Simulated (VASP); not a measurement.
Input of a VASP 6.6.1 run:

INCAR

```
SYSTEM = Al
ALGO     = Fast           ! electronic algorithm
EDIFF    = 1E-7           ! SCF threshold, eV
ENCUT    = 520            ! plane-wave cutoff, eV
GGA      = PS             ! functional
ISIF     = 2              ! what is computed and relaxed
ISMEAR   = 0              ! smearing method
LASPH    = .True.         ! aspherical terms in the spheres
LCHARG   = .False.        ! write CHGCAR
LREAL    = .False.        ! projectors in reciprocal space
LWAVE    = .False.        ! write WAVECAR
NBANDS   = 18             ! bands
NELM     = 100            ! most SCF steps
PREC     = Accurate       ! precision mode
SIGMA    = 0.15           ! smearing width, eV
```

KPOINTS

```
k-points
0
Gamma
  19 19 4
  0 0 0
```

Contents of POSCAR:

```
Al
1.0
    2.0239800000     -2.0239800000      0.0000000000
    2.0239800000      0.0000000000     -2.0239800000
    8.0093174596      8.0093174596      8.0093174596
Al
6
Direct
    0.6666666667      0.6666666667      0.0842175468
    0.0000000000      0.0000000000      0.9265614836
    0.3333333333      0.3333333333      0.2526863342
    0.6666666667      0.6666666667      0.5896239089
    0.0000000000      0.0000000000      0.4211551215
    0.3333333333      0.3333333333      0.7580926962
```

Potentials or basis: VASP PAW PBE potentials, release 64 (Al).

Command:

```console
$ cat potpaw_PBE.64/Al/POTCAR > POTCAR
$ mpirun -np 1 vasp_std > vasp.out
```

Task: Estimate the largest force.

Result: 0.453 eV/Å.

Task: Estimate the band gap on the k mesh.

Result: Zero (bands 9 and 10 overlap by 5.91 eV).

Task: What does it give for the pressure?

Result: -0.9 GPa.

Stress tensor (GPa, compression positive):
```
-0.89  0.31  0.31
 0.31 -0.89  0.31
 0.31  0.31 -0.89
```

Caveat: the cell differs from its parent crystal (the distance across one plane changed); the PAW data sets were made with another functional, which shifts forces and pressure a little.

The PBEsol single point behind this (6 atoms in its input) needed 3.7 min of wall time on one MPI rank of AMD EPYC 9R45 (Zen 5). The host was shared with other jobs, which can slow a run.
